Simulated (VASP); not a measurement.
Set up this calculation in VASP 6.6.1, as the native input.

* Task: electric field gradients
* Functional: PBE
* Potentials or basis: VASP PAW PBE potentials, release 64 (Y_sv)
* Cutoff: 520 eV
* k mesh: 12 × 12 × 12
* Occupations: fermi-dirac, width 0.03 eV
* Spin: no spin polarisation
* Dipole correction: no
* Further INCAR settings: ALGO = Normal; EDIFF = 1e-08; NBANDS = 12

The structure of Y lies in POSCAR:

```
Y
1.0
    0.0000000000      2.4890004905      2.4890004905
    2.4890004905      0.0000000000      2.4890004905
    2.4890004905      2.4890004905      0.0000000000
Y
1
Direct
    0.0000000000      0.0000000000      0.0000000000
```

This cell differs from its parent crystal: volume scaled by 0.95.

The input as run:

INCAR

```
SYSTEM = Y
  PREC = Accurate
  ENCUT = 520
  EDIFF = 1E-8
  ISMEAR = -1
  SIGMA = 0.03
  LREAL = .False.
  LASPH = .True.
  NELM = 80
  ALGO = Normal
  ISIF = 2
  LWAVE = .False.
  LCHARG = .False.
  GGA = PE
  LEFG = .True.
  NBANDS = 12
```

KPOINTS

```
regular mesh
0
Gamma
  12 12 12
  0 0 0
```

Potentials or basis: VASP PAW PBE potentials, release 64 (Y_sv).

Run with:

```console
$ cat potpaw_PBE.64/Y_sv/POTCAR > POTCAR
$ mpirun -np 1 vasp_std > vasp.out
```

Results of the run:

```
Pressure : 2.0 GPa
```

Caveat: without QUAD_EFG the Cq values of the log hold for a quadrupole moment of 1 mb, not for the nuclei.

It took 26 s on 1 thread of Intel(R) Xeon(R) Platinum 8259CL CPU @ 2.50GHz (Skylake/Cascade Lake) (shared host), peak memory 0.18 GiB.
